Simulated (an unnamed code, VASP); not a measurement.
## Two plane-wave programs on Na4Hg

```
Na Hg
1.0
    -3.60136    3.60136    3.60136
     3.60136   -3.60136    3.60136
     3.60136    3.60136   -3.60136
Na Hg
4 1
Direct
  0.00000 0.00000 0.50000
  0.50000 0.00000 0.00000
  0.00000 0.50000 0.00000
  0.50000 0.50000 0.50000
  0.00000 0.00000 0.00000
```

Change from the starting cell: species swapped into the Hg4Pt type (Im-3m, No. 229).

Alike in both runs: task relaxation of cell and atoms; functional PBE; k mesh 8 × 8 × 8; occupations gaussian, width 0.1 eV; no spin polarisation.

|  | VASP | unnamed code |
| --- | --- | --- |
| version | VASP 6.6.1 | unnamed code |
| potentials or method | VASP PAW PBE potentials, release 64 (Na_pv, Hg) | scalar-relativistic, plane waves, PAW |
| plane-wave cutoff (eV) | 600 | 420 |
| valence electrons in the cell | 40 | 56 |

|  | VASP | unnamed code | unnamed code less VASP |
| --- | --- | --- | --- |
| gap on the k mesh at the Fermi level, each at its own relaxed structure (eV) | none | none | - |
| relaxed volume (Å³/atom) | 37.62 | 37.67 | +0.047 |
| relaxed length of the cell vector where the two differ most in proportion (Å) | 6.252 | 6.254 | +0.0026 |

A gap of «none» marks a metal or a gap that the smearing closes. VASP's potentials hold 40 valence electrons a cell and the unnamed code's 56, so a difference there can come from the potentials and not from the codes.

Spin-orbit coupling is off throughout.

Run times:

|  | VASP | unnamed code |
| --- | --- | --- |
| wall time | not given | 31 s |
| run on | 1 core | 1 thread |
| processor | Intel Xeon 6975P-C (Granite Rapids) | Arm Neoverse V2 |
| launch command | `mpirun -np 1 vasp_std > vasp.out` | `dft run input.yaml --threads 1 --pin off --max-ram 2048MiB --backend cpu --events-out ev --progress --plain --runs-dir out` |

Each time is that of a single run on a host shared with other jobs, which can slow it. The unnamed code's time covers its whole relaxation, of 4 steps. The unnamed code was a development build.
